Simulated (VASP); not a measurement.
The system is C.

```
C
1.0
     3.61535    0.00000    0.00000
    -1.80768    3.13099    0.00000
     0.00000    0.00000    1.28391
C
1
Direct
  0.00000 0.00000 0.00000
```

The cell was generated, and may not be a known phase.

```yaml
Program: VASP 6.6.1
Task: relaxation of cell and atoms
Functional: PBE
Potentials_or_basis: VASP PAW PBE potentials, release 64 (C)
Cutoff: 600 eV
k_mesh: 18 × 18 × 42
Occupations: gaussian, width 0.1 eV
Spin: no spin polarisation
```

At the start: pressure -0.0 GPa; volume 14.53 Å³/atom.

Q: Where does the relaxation end?

A: Over 11 steps the energy falls by 18.8 meV/atom and the volume is 19.28 Å³/atom (+32.6 %); space group P6/mmm (No. 191, to 0.1 Å) before and after.

The path:
```tsv
step	energy change (eV)	largest force (eV/Å)	pressure (GPa)	volume (Å³)
1	0.0000	0.0000	-0.04	14.53
2	0.0036	0.0000	4.80	14.52
3	-0.0004	0.0000	1.09	14.53
4	-0.0016	0.0000	1.04	14.71
5	-0.0051	0.0000	0.88	15.24
6	-0.0114	0.0000	0.62	16.32
7	-0.0184	0.0000	0.10	18.61
8	-0.0188	0.0000	-0.07	19.40
9	-0.0188	0.0000	-0.04	19.28
10	-0.0179	0.0000	1.27	19.28
11	-0.0188	0.0000	0.00	19.28
```

Final structure:
```
C
1.0
     4.16746    0.00000    0.00000
    -2.08373    3.60913    0.00000
     0.00000    0.00000    1.28173
C
1
Direct
  0.00000 0.00000 0.00000
```

Caveat: the volume moved by over 15 % at a fixed basis, so the end points are rough.

The PBE cell relaxation behind this took 4 min (wall time) on one MPI rank of AMD EPYC 9R45 (Zen 5). Launch command: `mpirun -np 1 vasp_std > vasp.out`. The host was shared with other jobs, which can slow a run.
